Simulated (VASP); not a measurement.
# WS2 (R3m) in VASP: a series of runs

The runs below take WS2 through single point, with PBEsol+D3(BJ).

Program: VASP 6.6.1. These are calculated values, not measurements. Logs are shortened: lines on timing, memory, paths and dates and some standing lists are left out, and cuts for length are marked.

## 1. The cell of the first run

The structure is trigonal, space group R3m (No. 160). Conventional cell: a = 3.121 Å, b = 3.121 Å, c = 18.790 Å, α = 90.00°, β = 90.00°, γ = 120.00°. W (site symmetry 3m) has 6 S at 2.46 to 2.47 Å and 6 W at 3.12 Å within 3.3 Å. Within 3.5 Å of S (site symmetry 3m) lie 3 W at 2.46 Å and 10 S at 3.12 to 3.41 Å. Within 3.5 Å of S (site symmetry 3m) lie 3 W at 2.47 Å and 10 S at 3.12 to 3.41 Å.

## 2. Single point, PBEsol+D3(BJ)

Contents of INCAR:

```
SYSTEM = WS2
PREC     = Accurate       ! precision mode
ENCUT    = 520            ! plane-wave cutoff, eV
EDIFF    = 1E-6           ! SCF threshold, eV
ISMEAR   = 0              ! smearing method
SIGMA    = 0.05           ! smearing width, eV
LREAL    = .FALSE.        ! projectors in reciprocal space
LASPH    = .TRUE.         ! aspherical terms in the spheres
NELM     = 60             ! most SCF steps
ALGO     = Normal         ! electronic algorithm
ISIF     = 2              ! what is computed and relaxed
LWAVE    = .FALSE.        ! write WAVECAR
LCHARG   = .FALSE.        ! write CHGCAR
GGA      = PS             ! functional
IVDW     = 12             ! dispersion correction
NBANDS   = 20             ! bands
```

Contents of KPOINTS:

```
regular mesh
0
G
  12 12 12
  0 0 0
```

Contents of POSCAR:

```
WS2
1.0
    1.5602910595      0.9008344632      6.2633000000
   -1.5602910595      0.9008344632      6.2633000000
    0.0000000000     -1.8016689264      6.2633000000
W S
1 2
Direct
    0.9993605138      0.9993605138      0.9993605138
    0.7554704513      0.7554704513      0.7554704513
    0.5764690349      0.5764690349      0.5764690349
```

Potentials or basis: VASP PAW PBE potentials, release 64 (W_sv, S).

Command:

```sh
$ cat potpaw_PBE.64/W_sv/POTCAR potpaw_PBE.64/S/POTCAR > POTCAR
$ mpirun -np 1 vasp_std > vasp.out
```

OUTCAR:

```text
SYSTEM = WS2
   PREC = Accurate
   ENCUT = 520
   EDIFF = 1E-6
   ISMEAR = 0
   LREAL = .FALSE.
   LASPH = .TRUE.
   NELM = 60
   ISIF = 2
   GGA = PS
   IVDW = 12
 IVDW          = 12

 ion  position               nearest neighbor table
   1  0.999  0.999  0.999-   2 2.46   2 2.46   2 2.46   3 2.47   3 2.47   3 2.47
   2  0.755  0.755  0.755-   1 2.46   1 2.46   1 2.46
   3  0.576  0.576  0.576-   1 2.47   1 2.47   1 2.47

  LATTYP: Found a trigonal (rhomboedric) cell.
 ALAT       =     6.5172799395
 COS(alpha) =     0.8853673100

  Lattice vectors:

 A1 = (   1.5602910595,   0.9008344632,   6.2633000000)
 A2 = (  -1.5602910595,   0.9008344632,   6.2633000000)
 A3 = (   0.0000000000,  -1.8016689264,   6.2633000000)

Analysis of symmetry for initial positions (statically):
=====================================================================
 Subroutine PRICEL returns:
 Original cell was already a primitive cell.

 Routine SETGRP: Setting up the symmetry group for a
 trigonal (rhombohedral) supercell.

 Subroutine GETGRP returns: Found  6 space group operations
 (whereof  6 operations were pure point group operations)
 out of a pool of 12 trial point group operations.

The static configuration has the point symmetry C_3v.

Analysis of symmetry for dynamics (positions and initial velocities):
=====================================================================
 Subroutine PRICEL returns:
 Original cell was already a primitive cell.

 Routine SETGRP: Setting up the symmetry group for a
 trigonal (rhombohedral) supercell.

 Subroutine GETGRP returns: Found  6 space group operations
 (whereof  6 operations were pure point group operations)
 out of a pool of 12 trial point group operations.

The dynamic configuration has the point symmetry C_3v.

 Subroutine INISYM returns: Found  6 space group operations
 (whereof  6 operations are pure point group operations),
 and found     1 'primitive' translations

----------------------------------------------------------------------------------------

                                     Primitive cell

  volume of cell :      52.8208

  direct lattice vectors                    reciprocal lattice vectors
     1.560291059  0.900834463  6.263300000     0.320453031  0.185013644  0.053220081
    -1.560291059  0.900834463  6.263300000    -0.320453031  0.185013644  0.053220081
     0.000000000 -1.801668926  6.263300000     0.000000000 -0.370027288  0.053220081

  length of vectors
     6.517279940  6.517279940  6.517279940     0.373834951  0.373834951  0.373834951

  position of ions in fractional coordinates (direct lattice)
     0.999360514  0.999360514  0.999360514
     0.755470451  0.755470451  0.755470451
     0.576469035  0.576469035  0.576469035

  ion indices of the primitive-cell ions
   primitive index   ion index
                 1           1
                 2           2
                 3           3

----------------------------------------------------------------------------------------

 KPOINTS: regular mesh

Automatic generation of k-mesh.
 Grid dimensions read from file:
 generate k-points for:   12   12   12

 Generating k-lattice:

  Cartesian coordinates                     Fractional coordinates (reciprocal lattice)
     0.026704419  0.015417804  0.004435007     0.083333333  0.000000000  0.000000000
    -0.026704419  0.015417804  0.004435007     0.000000000  0.083333333  0.000000000
     0.000000000 -0.030835607  0.004435007     0.000000000  0.000000000  0.083333333

  Length of vectors
     0.031152913  0.031152913  0.031152913

  Shift w.r.t. Gamma in fractional coordinates (k-lattice)
     0.000000000  0.000000000  0.000000000

 Subroutine IBZKPT returns following result:
 ===========================================

 Found    189 irreducible k-points:

 Following reciprocal coordinates:
            Coordinates               Weight
  0.000000  0.000000  0.000000      1.000000
  0.083333  0.000000  0.000000      6.000000
  0.166667  0.000000  0.000000      6.000000
  0.250000  0.000000  0.000000      6.000000
  0.333333  0.000000  0.000000      6.000000
  0.416667  0.000000  0.000000      6.000000
[... 16 lines left out ...]
  0.500000  0.166667  0.000000     12.000000
 -0.416667  0.166667  0.000000     12.000000
 [... further k-points ...]
   k-points           NKPTS =    189   k-points in BZ     NKDIM =    189   number of bands    NBANDS=     20
   number of dos      NEDOS =    301   number of ions     NIONS =      3
   total plane-waves  NPLWV = 110592
   dimension x,y,z NGX =    48 NGY =   48 NGZ =   48
   dimension x,y,z NGXF=    96 NGYF=   96 NGZF=   96
   ions per type =               1   2
   NGX,Y,Z   is equivalent  to a cutoff of  12.24, 12.24, 12.24 a.u.
   NGXF,Y,Z  is equivalent  to a cutoff of  24.49, 24.49, 24.49 a.u.
 SYSTEM =  WS2
   PREC   = accura    normal or accurate (medium, high low for compatibility)
   ISTART =      0    job   : 0-new  1-cont  2-samecut
   ICHARG =      2    charge: 1-file 2-atom 10-const
   ISPIN  =      1    spin polarized calculation?
   LNONCOLLINEAR =      F non collinear calculations
   LSORBIT =      F    spin-orbit coupling
   LASPH  =      T    aspherical Exc in radial PAW
   ENCUT  =  520.0 eV  38.22 Ry    6.18 a.u.  12.12 12.12 12.12*2*pi/ulx,y,z
   NELM   =     60;   NELMIN=  2; NELMDL= -5     # of ELM steps
   EDIFF  = 0.1E-05   stopping-criterion for ELM
   LREAL  =      F    real-space projection
   EDIFFG = 0.1E-04   stopping-criterion for IOM
   NSW    =      0    number of steps for IOM
   IBRION =     -1    ionic relax: 0-MD 1-quasi-New 2-CG
   NFREE  =      0    steps in history (QN), initial steepest desc. (CG)
   ISIF   =      2    stress and relaxation
   ISYM   =      2    0-nonsym 1-usesym 2-fastsym
   POTIM  = 0.5000    time-step for ionic-motion
   TEBEG  =    0.0;   TEEND  =   0.0 temperature during run
   PSTRESS=    0.0 pullay stress
   NELECT =      26.0000    total number of electrons
   NUPDOWN=      -1.0000    fix difference up-down
   EMIN   =  10.00;   EMAX   =-10.00  energy-range for DOS
   EFERMI =   0.00;   METHOD = LEGACY
   ISMEAR =     0;   SIGMA  =   0.05  broadening in eV -4-tet -1-fermi 0-gaus
   EFERMI_NEDOS =   21; number of points for ismear=-14 and -15
   IALGO  =     38    algorithm
   IMIX   =      4    mixing-type and parameters
     AMIX     =   0.40;   BMIX     =  1.00
     AMIX_MAG =   1.60;   BMIX_MAG =  1.00
  volume/ion in A,a.u.               =      17.61       118.82
  Fermi-wavevector in a.u.,A,eV,Ry     =   1.292600  2.442660 22.732826  1.670816
  Thomas-Fermi vector in A             =   2.424298
   LORBIT       =      0    0 simple, 1 ext, 2 COOP (PROOUT), +10 PAW based schemes
   GGA     = PS    functional components
   LHFCALC =     F    Hartree Fock is set to
   AEXX    =    0.0000 exact exchange contribution
   IVDW    =    12    specifies the selected vdW correction
   LEPSILON=     F    determine dielectric tensor
   LRPA    =     F    only Hartree local field effects (RPA)
 non-spin polarized calculation
 Gauss-broadening in eV      SIGMA  =   0.05
  energy-cutoff  :      520.00
  volume of cell :       52.82
 maximum number of plane-waves:      1439
   NGX = 25   NGY = 25   NGZ = 25

 number of electron      26.0000001 magnetization

 Free energy of the ion-electron system (eV)
  ---------------------------------------------------
  ext. energy  EPLUGINS =         0.00000000
  ---------------------------------------------------
  free energy    TOTEN  =       -25.05518904 eV

  energy without entropy =      -25.05518904  energy(sigma->0) =      -25.05518904

 E-fermi :   7.5219     XC(G=0): -11.2607

 val. band max:        7.0765460322   @ k =   0.5000   0.5000   0.5000
 cond. band min:       8.0545235901   @ k =  -0.1667   0.1667   0.0000
 fundamental gap:      0.9779775580
 Fermi energy:         7.5218726544

 k-point     1 :       0.0000    0.0000    0.0000
  band No.  band energies     occupation
      1     -67.1438      2.00000
      2     -31.3947      2.00000
      3     -31.1462      2.00000
      4     -31.1462      2.00000
      5      -7.9408      2.00000
      6      -6.1942      2.00000
[... 12 lines left out ...]
     19      15.3354      0.00000
     20      16.1339      0.00000

 k-point     2 :       0.0833    0.0000    0.0000
  band No.  band energies     occupation
      1     -67.1423      2.00000
      2     -31.3900      2.00000
      3     -31.1729      2.00000
      4     -31.1524      2.00000
      5      -7.8195      2.00000
      6      -6.1466      2.00000
[... 12 lines left out ...]
     19      15.8153      0.00000
     20      16.1724      0.00000

 k-point     3 :       0.1667    0.0000    0.0000
  band No.  band energies     occupation
      1     -67.1384      2.00000
      2     -31.3774      2.00000
      3     -31.2453      2.00000
      4     -31.1694      2.00000
      5      -7.4708      2.00000
      6      -6.0095      2.00000
[... 12 lines left out ...]
     19      16.1037      0.00000
     20      16.6133      0.00000

 k-point     4 :       0.2500    0.0000    0.0000
  band No.  band energies     occupation
      1     -67.1330      2.00000
      2     -31.3600      2.00000
      3     -31.3428      2.00000
      4     -31.1926      2.00000
      5      -6.9416      2.00000
      6      -5.8033      2.00000
[... 12 lines left out ...]
     19      15.5498      0.00000
     20      16.4269      0.00000

 k-point     5 :       0.3333    0.0000    0.0000
  band No.  band energies     occupation
      1     -67.1276      2.00000
      2     -31.4388      2.00000
      3     -31.3426      2.00000
      4     -31.2156      2.00000
      5      -6.3210      2.00000
      6      -5.5702      2.00000
[... 12 lines left out ...]
     19      14.7837      0.00000
     20      15.1715      0.00000
[... 353 lines left out ...]
      6      -5.7384      2.00000
[... 12 lines left out ...]
     19      15.8871      0.00000
     20      16.5692      0.00000

 k-point    22 :       0.4167    0.1667    0.0000
  band No.  band energies     occupation
      1     -67.1257      2.00000
      2     -31.4384      2.00000
      3     -31.3362      2.00000
      4     -31.2604      2.00000
      5      -6.0444      2.00000
      6      -5.5080      2.00000
[... 12 lines left out ...]
     19      15.5407      0.00000
     20      16.0161      0.00000

 k-point    23 :       0.5000    0.1667    0.0000
  band No.  band energies     occupation
      1     -67.1223      2.00000
      2     -31.4848      2.00000
      3     -31.3251      2.00000
      4     -31.2890      2.00000
      5      -5.5579      2.00000
      6      -5.3074      2.00000
[... 12 lines left out ...]
     19      15.2261      0.00000
     20      15.7829      0.00000

 k-point    24 :      -0.4167    0.1667    0.0000
  band No.  band energies     occupation
      1     -67.1210      2.00000
      2     -31.5015      2.00000
      3     -31.3211      2.00000
      4     -31.2997      2.00000
      5      -5.3524      2.00000
      6      -5.2331      2.00000
[... 12 lines left out ...]
     19      15.2998      0.00000
     20      15.7345      0.00000

 [... further k-points ...]

------------------------ aborting loop because EDIFF is reached ----------------------------------------

 Edisp (eV)   -1.16446

 E8    (eV) :    -0.7549

  FORCE on cell =-STRESS in cart. coord.  units (eV):
  Direction    XX          YY          ZZ          XY          YZ          ZX
  --------------------------------------------------------------------------------------
  -------------------------------------------------------------------------------------
  Total      -2.31258    -2.31258    -7.17590     0.00000     0.00000     0.00000
  in kB     -70.14592   -70.14592  -217.66150     0.00000     0.00000     0.00000
  external pressure =     -119.32 kB  Pullay stress =        0.00 kB

 VOLUME and BASIS-vectors are now :
 -----------------------------------------------------------------------------
  energy-cutoff  :      520.00
  volume of cell :       52.82
      direct lattice vectors                 reciprocal lattice vectors
     1.560291059  0.900834463  6.263300000     0.320453031  0.185013644  0.053220081
    -1.560291059  0.900834463  6.263300000    -0.320453031  0.185013644  0.053220081
     0.000000000 -1.801668926  6.263300000     0.000000000 -0.370027288  0.053220081

 POSITION                                       TOTAL-FORCE (eV/Angst)
 -----------------------------------------------------------------------------------
      0.00000      0.00000     18.77788         0.000000      0.000000     -0.002522
      0.00000      0.00000     14.19521         0.000000      0.000000     -1.884518
      0.00000      0.00000     10.83180         0.000000     -0.000000      1.887040
 -----------------------------------------------------------------------------------
    total drift:                                0.000000      0.000000      0.000005

  FREE ENERGIE OF THE ION-ELECTRON SYSTEM (eV)
  ---------------------------------------------------
  free  energy   TOTEN  =       -26.2196527488 eV

  energy  without entropy=      -26.2196527488  energy(sigma->0) =      -26.21965275
```

Run time: 16 min. Hardware: 1 thread of Oxide Virtual Turin-like, shared host; peak memory 0.41 GiB.

Results:

- Free energy: -26.2197 eV
- Pressure: -11.9 GPa
- Largest force: 1.887 eV/Å
- Band gap on the k mesh: 0.98 eV (least direct gap 2.00 eV)
- Dispersion energy per atom: -0.388 eV

Forces on the atoms (eV/Å):
```
W    0.000  0.000 -0.003
S    0.000  0.000 -1.885
S    0.000  0.000  1.887
```

Caveat: the stress differs along the axes, from -22 to -7 GPa; the PAW data sets were made with another functional, which shifts forces and pressure a little; spin-orbit coupling is left out, which moves the levels of the heavy elements. A k mesh can miss the band edges.

## 3. Single point, PBEsol+D3(BJ)

This run uses another cell than the first one, of 17.68 Å³/atom.

Contents of INCAR:

```
SYSTEM = WS2
  PREC = Accurate
  ENCUT = 520
  EDIFF = 1E-6
  ISMEAR = 0
  SIGMA = 0.05
  LREAL = .FALSE.
  LASPH = .TRUE.
  NELM = 60
  ALGO = Normal
  ISIF = 2
  LWAVE = .FALSE.
  LCHARG = .TRUE.
  GGA = PS
  IVDW = 12
  LELF = .TRUE.
  LVHAR = .TRUE.
  NBANDS = 20
```

Contents of KPOINTS:

```
Automatic mesh
0
G
  12 12 12
  0 0 0
```

Contents of POSCAR:

```
WS2
1.0
    1.5135000000      0.8738196324      6.6839666667
   -1.5135000000      0.8738196324      6.6839666667
    0.0000000000     -1.7476392648      6.6839666667
W S
1 2
Direct
    0.9993605138      0.9993605138      0.9993605138
    0.7554704513      0.7554704513      0.7554704513
    0.5764690349      0.5764690349      0.5764690349
```

Potentials or basis: VASP PAW PBE potentials, release 64 (W_sv, S).

Command:

```sh
$ cat potpaw_PBE.64/W_sv/POTCAR potpaw_PBE.64/S/POTCAR > POTCAR
$ mpirun -np 1 vasp_std > vasp.out
```

OUTCAR:

```text
SYSTEM = WS2
   PREC = Accurate
   ENCUT = 520
   EDIFF = 1E-6
   ISMEAR = 0
   LREAL = .FALSE.
   LASPH = .TRUE.
   NELM = 60
   ISIF = 2
   GGA = PS
   IVDW = 12
 IVDW          = 12

 ion  position               nearest neighbor table
   1  0.999  0.999  0.999-   2 2.50   2 2.50   2 2.50   3 2.51   3 2.51   3 2.51
   2  0.755  0.755  0.755-   1 2.50   1 2.50   1 2.50
   3  0.576  0.576  0.576-   1 2.51   1 2.51   1 2.51

  LATTYP: Found a trigonal (rhomboedric) cell.
 ALAT       =     6.9086650955
 COS(alpha) =     0.9040142936

  Lattice vectors:
[... 744 lines left out ...]

 Edisp (eV)   -1.15531

 E8    (eV) :    -0.7480

  FORCE on cell =-STRESS in cart. coord.  units (eV):
  Direction    XX          YY          ZZ          XY          YZ          ZX
  --------------------------------------------------------------------------------------
  -------------------------------------------------------------------------------------
  Total      -0.38811    -0.38811   -11.77551     0.00000     0.00000     0.00000
  in kB     -11.72395   -11.72395  -355.71367     0.00000     0.00000     0.00000
  external pressure =     -126.39 kB  Pullay stress =        0.00 kB

 VOLUME and BASIS-vectors are now :
 -----------------------------------------------------------------------------
  energy-cutoff  :      520.00
  volume of cell :       53.04
      direct lattice vectors                 reciprocal lattice vectors
     1.513500000  0.873819632  6.683966667     0.330360093  0.190733488  0.049870586
    -1.513500000  0.873819632  6.683966667    -0.330360093  0.190733488  0.049870586
     0.000000000 -1.747639265  6.683966667     0.000000000 -0.381466977  0.049870586

 POSITION                                       TOTAL-FORCE (eV/Angst)
 -----------------------------------------------------------------------------------
      0.00000      0.00000     20.03908         0.000000     -0.000000     -0.006241
      0.00000      0.00000     15.14862         0.000000      0.000000     -2.937106
      0.00000      0.00000     11.55930         0.000000     -0.000000      2.943347
 -----------------------------------------------------------------------------------
    total drift:                                0.000000      0.000000      0.000147

  FREE ENERGIE OF THE ION-ELECTRON SYSTEM (eV)
  ---------------------------------------------------
  free  energy   TOTEN  =       -25.6882033490 eV

  energy  without entropy=      -25.6882033490  energy(sigma->0) =      -25.68820335
```

stdout:

```text
POSCAR found type information on POSCAR W S
 POSCAR found :  2 types and       3 ions
 scaLAPACK will be used
 -----------------------------------------------------------------------------
|                                                                             |
|                                                                             |
|     You enforced a specific xc type in the INCAR file but a different       |
|     I HOPE YOU KNOW WHAT YOU ARE DOING!                                     |
|                                                                             |
 -----------------------------------------------------------------------------

 LDA part: xc-table for (Slater+PW92), standard interpolation
 POSCAR, INCAR and KPOINTS ok, starting setup
 FFT: planning ... GRIDC
 FFT: planning ... GRID_SOFT
 FFT: planning ... GRID
 WAVECAR not read
 entering main loop
```

Run time: 28 min. Hardware: 1 thread of Oxide Virtual Turin-like, shared host; peak memory 0.44 GiB.

Results:

```
Free energy                : -25.6882 eV
Pressure                   : -12.6 GPa
Largest force              : 2.943 eV/Å
Band gap on the k mesh     : 0.78 eV (least direct gap 1.39 eV)
Dispersion energy per atom : -0.385 eV
```

Forces in eV/Å, atoms in the order of the input:
```
W    0.000  0.000 -0.006
S    0.000  0.000 -2.937
S    0.000  0.000  2.943
```

Stress tensor (GPa, compression positive):
```
 -1.17   0.00   0.00
  0.00  -1.17   0.00
  0.00   0.00 -35.57
```

Caveat: the stress differs along the axes, from -36 to -1 GPa; the PAW data sets were made with another functional, which shifts forces and pressure a little; spin-orbit coupling is left out, which moves the levels of the heavy elements. A k mesh can miss the band edges.

(Part 1 of 2 ends here.)
